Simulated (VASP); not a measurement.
The system is InB5.

```
In B
1.0
     3.03867    0.00000    0.00000
    -1.51933    2.63156    0.00000
     0.00000    0.00000    7.16887
In B
1 5
Direct
  0.00000 0.00000 0.50000
  0.50000 0.00000 0.00000
  0.00000 0.50000 0.00000
  0.50000 0.50000 0.00000
  0.00000 0.00000 0.78487
  0.00000 0.00000 0.21513
```

The cell was generated, and may not be a known phase.

* Program: VASP 6.6.1
* Task: relaxation of cell and atoms
* Functional: PBE
* Potentials or basis: VASP PAW PBE potentials, release 64 (In_d, B)
* Cutoff: 500 eV
* k mesh: 6 × 6 × 4
* Occupations: gaussian, width 0.1 eV
* Spin: no spin polarisation

At the start: pressure 37.1 GPa; volume 9.55 Å³/atom.

Where does the relaxation end?

Over 6 steps the energy falls by 582.1 meV/atom and the volume is 10.96 Å³/atom (+14.8 %); space group P6/mmm (No. 191, to 0.1 Å) before and after.

Step by step:
| step | energy change (eV) | largest force (eV/Å) | pressure (GPa) | volume (Å³) |
| --- | --- | --- | --- | --- |
| 1 | 0.0000 | 5.3940 | 37.06 | 57.33 |
| 2 | -2.7277 | 0.7842 | -16.42 | 76.83 |
| 3 | -3.1361 | 1.8724 | -7.49 | 70.44 |
| 4 | -3.4785 | 0.4630 | -1.47 | 66.63 |
| 5 | -3.4913 | 0.0996 | 0.83 | 65.53 |
| 6 | -3.4928 | 0.0231 | 0.24 | 65.79 |

Final structure:
```
In B
1.0
     3.33883    0.00000    0.00000
    -1.66941    2.89151    0.00000
     0.00000    0.00000    6.81428
In B
1 5
Direct
  0.00000 0.00000 0.50000
  0.50000 0.00000 0.00000
  0.00000 0.50000 0.00000
  0.50000 0.50000 0.00000
  0.00000 0.00000 0.82701
  0.00000 0.00000 0.17299
```

Caveat: the k points lie up to 0.36 Å⁻¹ apart in the final cell, too coarse for converged energies and pressures of a metal.

Cost: the PBE cell relaxation behind this (6 atoms in its input) needed 2.4 min of wall time on one MPI rank of Intel Xeon 8481C. Launch command: `mpirun -np 1 vasp_std > vasp.out`. The host was shared with other jobs.
